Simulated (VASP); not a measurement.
# PtSO in VASP: single point with PBE

Aim: the single point of PtSO with PBE.

Program: VASP 6.6.1. These are calculated values, not measurements. Logs are shortened: lines on timing, memory, paths and dates and some standing lists are left out, and cuts for length are marked.

### 1 The cell of the first run

The cell holds a slab with vacuum, 3 atoms: a = 3.343 Å, b = 3.343 Å, c = 29.108 Å, α = 90.00°, β = 90.00°, γ = 120.00°.

### 2 Single point, PBE, non-collinear spin, zero start, spin-orbit coupling

INCAR reads:

```
SYSTEM = PtSO
  ALGO = Normal
  DIPOL = 0.5 0.5 0.309
  EDIFF = 1E-6
  ENCUT = 520
  GGA = PE
  GGA_COMPAT = .False.
  IDIPOL = 3
  ISIF = 2
  ISMEAR = 0
  LASPH = .True.
  LCHARG = .False.
  LDIPOL = .True.
  LMAXMIX = 4
  LORBIT = 11
  LORBMOM = .True.
  LREAL = .False.
  LSORBIT = .True.
  LWAVE = .False.
  MAGMOM = 0 0 0 0 0 0 0 0 0
  NBANDS = 35
  NELM = 150
  PREC = Accurate
  SIGMA = 0.01
```

KPOINTS reads:

```
k-points
0
Gamma
  6 6 1
  0 0 0
```

POSCAR reads:

```
PtSO
1.0
    3.3429149168      0.0000000000      0.0000000000
   -1.6714574584      2.8950492407      0.0000000000
    0.0000000000      0.0000000000     29.1078253048
Pt O S
1 1 1
Direct
    0.0000000000      0.0000000000      0.3119033094
    0.3333333333      0.6666666667      0.3450409456
    0.6666666667      0.3333333333      0.2706413587
```

Potentials or basis: VASP PAW PBE potentials, release 64 (Pt, O, S).

Run with:

```bash
$ cat potpaw_PBE.64/Pt/POTCAR potpaw_PBE.64/O/POTCAR potpaw_PBE.64/S/POTCAR > POTCAR
$ mpirun -np 1 vasp_ncl > vasp.out
```

OUTCAR:

```text
SYSTEM = PtSO
   EDIFF = 1E-6
   ENCUT = 520
   GGA = PE
   ISIF = 2
   ISMEAR = 0
   LASPH = .True.
   LORBIT = 11
   LREAL = .False.
   LSORBIT = .True.
   NELM = 150
   PREC = Accurate

 ion  position               nearest neighbor table
   1  0.000  0.000  0.312-   2 2.16   2 2.16   2 2.16   3 2.27   3 2.27   3 2.27
   2  0.333  0.667  0.345-   1 2.16   1 2.16   1 2.16
   3  0.667  0.333  0.271-   1 2.27   1 2.27   1 2.27

  LATTYP: Found a hexagonal cell.
 ALAT       =     3.3429149168
 C/A-ratio  =     8.7073186214

  Lattice vectors:

 A1 = (   3.3429149168,   0.0000000000,   0.0000000000)
 A2 = (  -1.6714574584,   2.8950492407,   0.0000000000)
 A3 = (   0.0000000000,   0.0000000000,  29.1078253048)

Analysis of symmetry for initial positions (statically):
=====================================================================
 Subroutine PRICEL returns:
 Original cell was already a primitive cell.

 Routine SETGRP: Setting up the symmetry group for a
 hexagonal supercell.

 Subroutine GETGRP returns: Found  6 space group operations
 (whereof  6 operations were pure point group operations)
 out of a pool of 24 trial point group operations.

The static configuration has the point symmetry C_3v.

Analysis of symmetry for dynamics (positions and initial velocities):
=====================================================================
 Subroutine PRICEL returns:
 Original cell was already a primitive cell.

 Routine SETGRP: Setting up the symmetry group for a
 hexagonal supercell.

 Subroutine GETGRP returns: Found  6 space group operations
 (whereof  6 operations were pure point group operations)
 out of a pool of 24 trial point group operations.

The dynamic configuration has the point symmetry C_3v.

Analysis of structural, dynamic, and magnetic symmetry:
=====================================================================
 Subroutine PRICEL returns:
 Original cell was already a primitive cell.

 Routine SETGRP: Setting up the symmetry group for a
 hexagonal supercell.

 Subroutine GETGRP returns: Found  6 space group operations
 (whereof  6 operations were pure point group operations)
 out of a pool of 24 trial point group operations.

The overall configuration has the point symmetry C_3v.

 Subroutine INISYM returns: Found  6 space group operations
 (whereof  6 operations are pure point group operations),
 and found     1 'primitive' translations

----------------------------------------------------------------------------------------

                                     Primitive cell

  volume of cell :     281.7027

  direct lattice vectors                    reciprocal lattice vectors
     3.342914917  0.000000000  0.000000000     0.299140129  0.172708634  0.000000000
    -1.671457458  2.895049241  0.000000000     0.000000000  0.345417268  0.000000000
     0.000000000  0.000000000 29.107825305     0.000000000  0.000000000  0.034355023

  length of vectors
     3.342914917  3.342914917 29.107825305     0.345417268  0.345417268  0.034355023

  position of ions in fractional coordinates (direct lattice)
     0.000000000  0.000000000  0.311903309
     0.333333333  0.666666667  0.345040946
     0.666666667  0.333333333  0.270641359

  ion indices of the primitive-cell ions
   primitive index   ion index
                 1           1
                 2           2
                 3           3

----------------------------------------------------------------------------------------

 KPOINTS: k-points

Automatic generation of k-mesh.
 Grid dimensions read from file:
 generate k-points for:    6    6    1

 Generating k-lattice:

  Cartesian coordinates                     Fractional coordinates (reciprocal lattice)
[... 89 lines left out ...]
 number of electron      21.9999998 magnetization      -0.0000000     -0.0000000     -0.0000000

 dipolmoment           0.000000      0.000000      0.115519 electrons x Angstroem

 Free energy of the ion-electron system (eV)
  ---------------------------------------------------
  ext. energy  EPLUGINS =         0.00000000
  ---------------------------------------------------
  free energy    TOTEN  =       -16.58547969 eV

  energy without entropy =      -16.58547969  energy(sigma->0) =      -16.58547969

 E-fermi :  -4.5365     XC(G=0):  -2.1165

 val. band max:       -4.6165625746   @ k =   0.1667   0.1667   0.0000
 cond. band min:      -3.4535440008   @ k =   0.3333   0.3333   0.0000
 fundamental gap:      1.1630185739
 Fermi energy:        -4.5364611139

 k-point     1 :       0.0000    0.0000    0.0000
  band No.  band energies     occupation
      1     -22.2458      1.00000
      2     -22.2458      1.00000
      3     -18.5922      1.00000
      4     -18.5922      1.00000
      5     -11.3142      1.00000
      6     -11.3142      1.00000
[... 359 lines left out ...]
     33       5.4155      0.00000
     34       5.4820      0.00000
 [bands above 34 left out]

------------------------ aborting loop because EDIFF is reached ----------------------------------------

 vacuum level on the upper side and lower side of the slab       (xc-potential included)         0.892        -1.198

  FORCE on cell =-STRESS in cart. coord.  units (eV):
  Direction    XX          YY          ZZ          XY          YZ          ZX
  --------------------------------------------------------------------------------------
  -------------------------------------------------------------------------------------
  Total        1.3850282      1.3850282      0.6142650     -0.0000000     -0.0000000      0.0000000
  in kB        7.8773140      7.8773140      3.4936171     -0.0000000     -0.0000000      0.0000000
  external PRESSURE =       6.4160817 kB  Pullay stress =       0.0000000 kB

 VOLUME and BASIS-vectors are now :
 -----------------------------------------------------------------------------
  energy-cutoff  :      520.00
  volume of cell :      281.70
      direct lattice vectors                 reciprocal lattice vectors
     3.342914917  0.000000000  0.000000000     0.299140129  0.172708634  0.000000000
    -1.671457458  2.895049241  0.000000000     0.000000000  0.345417268  0.000000000
     0.000000000  0.000000000 29.107825305     0.000000000  0.000000000  0.034355023

 POSITION                                       TOTAL-FORCE (eV/Angst)
 -----------------------------------------------------------------------------------
      0.00000      0.00000      9.07883        -0.000000      0.000000      0.070389
     -0.00000      1.93003     10.04339        -0.000000      0.000000      0.262095
      1.67146      0.96502      7.87778         0.000000     -0.000000     -0.332483
 -----------------------------------------------------------------------------------
    total drift:                               -0.000000      0.000000     -0.000186

  FREE ENERGIE OF THE ION-ELECTRON SYSTEM (eV)
  ---------------------------------------------------
  free  energy   TOTEN  =       -16.5854796915 eV

  energy  without entropy=      -16.5854796915  energy(sigma->0) =      -16.58547969

 vacuum level on the upper side and lower side of the slab         2.880         0.738

 orbital moment (x)

 # of ion     p       d       tot
 ----------------------------------------
  1         0.000  -0.000  -0.000
  2         0.000   0.000   0.000
  3         0.000   0.000   0.000
 ----------------------------------------
            0.000  -0.000  -0.000

 orbital moment (y)

 # of ion     p       d       tot
 ----------------------------------------
  1        -0.000   0.000   0.000
  2        -0.000   0.000  -0.000
  3         0.000   0.000   0.000
 ----------------------------------------
           -0.000   0.000   0.000

 orbital moment (z)

 # of ion     p       d       tot
 ----------------------------------------
  1        -0.000   0.000   0.000
  2         0.000   0.000   0.000
  3         0.000   0.000   0.000
 ----------------------------------------
           -0.000   0.000   0.000

 Spin-Orbit-Coupling matrix elements

 Ion:    1  E_soc:     -0.8200125
 l=   1
     0.0000000    -0.0323494    -0.0352596
    -0.0323494     0.0000000    -0.0323494
    -0.0352596    -0.0323494     0.0000000
 l=   2
     0.0000000    -0.0234163     0.0000000    -0.0234163    -0.0789302
    -0.0234163     0.0000000    -0.0541411    -0.0291702    -0.0234163
     0.0000000    -0.0541411     0.0000000    -0.0541411     0.0000000
    -0.0234163    -0.0291702    -0.0541411     0.0000000    -0.0234163
    -0.0789302    -0.0234163     0.0000000    -0.0234163     0.0000000
 l=   3
     0.0000000     0.0000000     0.0000000     0.0000000     0.0000000     0.0000000     0.0000000
     0.0000000     0.0000000     0.0000000     0.0000000     0.0000000     0.0000000     0.0000000
     0.0000000     0.0000000     0.0000000     0.0000000     0.0000000     0.0000000     0.0000000
     0.0000000     0.0000000     0.0000000     0.0000000     0.0000000     0.0000000     0.0000000
[... 29 lines left out ...]
 l=   2
     0.0000000     0.0000000     0.0000000     0.0000000     0.0000000
     0.0000000     0.0000000     0.0000000     0.0000000     0.0000000
     0.0000000     0.0000000     0.0000000     0.0000000     0.0000000
     0.0000000     0.0000000     0.0000000     0.0000000     0.0000000
     0.0000000     0.0000000     0.0000000     0.0000000     0.0000000
 l=   3
     0.0000000     0.0000000     0.0000000     0.0000000     0.0000000     0.0000000     0.0000000
     0.0000000     0.0000000     0.0000000     0.0000000     0.0000000     0.0000000     0.0000000
     0.0000000     0.0000000     0.0000000     0.0000000     0.0000000     0.0000000     0.0000000
     0.0000000     0.0000000     0.0000000     0.0000000     0.0000000     0.0000000     0.0000000
     0.0000000     0.0000000     0.0000000     0.0000000     0.0000000     0.0000000     0.0000000
     0.0000000     0.0000000     0.0000000     0.0000000     0.0000000     0.0000000     0.0000000
     0.0000000     0.0000000     0.0000000     0.0000000     0.0000000     0.0000000     0.0000000

 total charge

# of ion       s       p       d       tot
------------------------------------------
    1        0.684   0.780   7.926   9.390
    2        1.582   3.284   0.000   4.866
    3        1.357   2.328   0.000   3.685
--------------------------------------------------
tot          3.624   6.392   7.926  17.941

 magnetization (x)

# of ion       s       p       d       tot
------------------------------------------
    1        0.000   0.000   0.000   0.000
    2        0.000   0.000   0.000   0.000
    3        0.000   0.000   0.000   0.000
--------------------------------------------------
tot          0.000   0.000   0.000   0.000

 magnetization (y)

# of ion       s       p       d       tot
------------------------------------------
    1        0.000   0.000   0.000   0.000
    2        0.000   0.000   0.000   0.000
    3        0.000   0.000   0.000   0.000
--------------------------------------------------
tot          0.000   0.000   0.000   0.000

 magnetization (z)

# of ion       s       p       d       tot
------------------------------------------
    1        0.000   0.000  -0.000  -0.000
    2       -0.000   0.000   0.000   0.000
    3       -0.000   0.000   0.000   0.000
--------------------------------------------------
tot          0.000   0.000  -0.000   0.000
```

Wall time 7.2 min (1 thread of Intel Xeon Platinum 8488C (Sapphire Rapids), shared host); peak memory 1.1 GiB.

Results:

```
Free energy                                           : -16.5855 eV
Largest force                                         : 0.332 eV/Å
Net moment                                            : 0.00 μB per cell
Valence electrons inside the program's atomic spheres : Pt 9.39; O 4.87; S 3.69
```

Forces in eV/Å, atoms in the order of the input:
```
Pt   0.000  0.000  0.070
O    0.000  0.000  0.262
S    0.000  0.000 -0.332
```

Moments on the atoms (μB; x, y, z):
```
Pt  0.00 0.00 0.00
O   0.00 0.00 0.00
S   0.00 0.00 0.00
```

Caveat: the k points lie up to 0.36 Å⁻¹ apart.
